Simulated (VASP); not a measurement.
Runs of VASP 6.6.1 on CsBr. It takes space group Fm-3m (No. 225, cubic). The conventional cell has a = 7.322 Å, b = 7.322 Å, c = 7.322 Å, α = 90.00°, β = 90.00°, γ = 90.00°. Cs (site symmetry m-3m) has 6 Br at 3.66 Å within 4.8 Å. Br (site symmetry m-3m) has 6 Cs at 3.66 Å within 4.8 Å. 

```tsv
level	cutoff (eV)	smearing	gap on the mesh (eV)	pressure (GPa)
PBEsol	500	gaussian 0.02 eV	4.21	-0.5
PBE	500	gaussian 0.1 eV	4.33	0.3
r2SCAN	550	fermi-dirac 0.05 eV	4.89	(a)
PBE	500	gaussian 0.05 eV	4.33	0.3
```

Alike in all rows: task single point; potentials or basis VASP PAW PBE potentials, release 64 (Cs_sv, Br); no spin polarisation; cell as given; k mesh 6 × 6 × 6.

Q: Fill in the values left out.

A: (a) 0.0.

Caveats: spin-orbit coupling is left out, which moves the levels of the heavy elements; the PAW data sets were made with another functional, which shifts forces and pressure a little (at least some runs).

A k mesh can miss the band edges, and the runs leave out spin-orbit coupling on Br, Cs.

Run times: 4 timed runs behind this (inputs of 2 atoms) needed 23 s to 1.7 min of wall time each, on one MPI rank of AMD EPYC 7R43 (Zen 3) or Intel Xeon Platinum 8259CL (Skylake/Cascade Lake). The hosts were shared with other jobs.
